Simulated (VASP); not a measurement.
Input of a VASP 6.6.1 run:

File INCAR:

```
SYSTEM = Ti2SnTe2
PREC = Accurate
ENCUT = 500
EDIFF = 1E-6
ISMEAR = 0
SIGMA = 0.2
LREAL = .FALSE.
LASPH = .TRUE.
NELM = 120
ALGO = Normal
ISIF = 2
LWAVE = .FALSE.
LCHARG = .TRUE.
GGA = PE
LELF = .TRUE.
LVHAR = .TRUE.
NBANDS = 33
GGA_COMPAT = .FALSE.
```

Contents of KPOINTS:

```
Automatic mesh
0
G
  5 5 5
  0 0 0
```

POSCAR

```
Ti2SnTe2
1.0
   -1.7120237633      5.1676040360      3.6799367138
    1.7120237633     -5.1676040360      3.6799367138
    1.7120237633      5.1676040360     -3.6799367138
Ti Sn Te
2 1 2
Direct
    0.3175339449      0.8175339449      0.5000000000
    0.6824660551      0.1824660551      0.5000000000
    0.0000000000      0.0000000000      0.0000000000
    0.6757994998      0.5000000000      0.1757994998
    0.3242005002      0.5000000000      0.8242005002
```

Potentials or basis: VASP PAW PBE potentials, release 64 (Ti_sv, Sn_d, Te).

The run is started by

```bash
$ cat potpaw_PBE.64/Ti_sv/POTCAR potpaw_PBE.64/Sn_d/POTCAR potpaw_PBE.64/Te/POTCAR > POTCAR
$ mpirun -np 1 vasp_std > vasp.out
```

Q: What does it give for the band gap on the k mesh?

A: Zero (bands 25 and 26 overlap by 0.42 eV).

Q: Predict the largest force.

A: 0.022 eV/Å.

Forces on the atoms (eV/Å):
```
Ti   0.000  0.000  0.002
Ti   0.000  0.000 -0.002
Sn   0.000  0.000  0.000
Te   0.000 -0.022  0.000
Te   0.000  0.022  0.000
```

Caveat: the k points lie up to 0.39 Å⁻¹ apart; spin-orbit coupling is left out, which moves the levels of the heavy elements.

Run time: the PBE single point behind this (5 atoms in its input) took 2.9 min on one MPI rank of Intel Xeon 8481C. The host was shared with other jobs, which can slow a run.
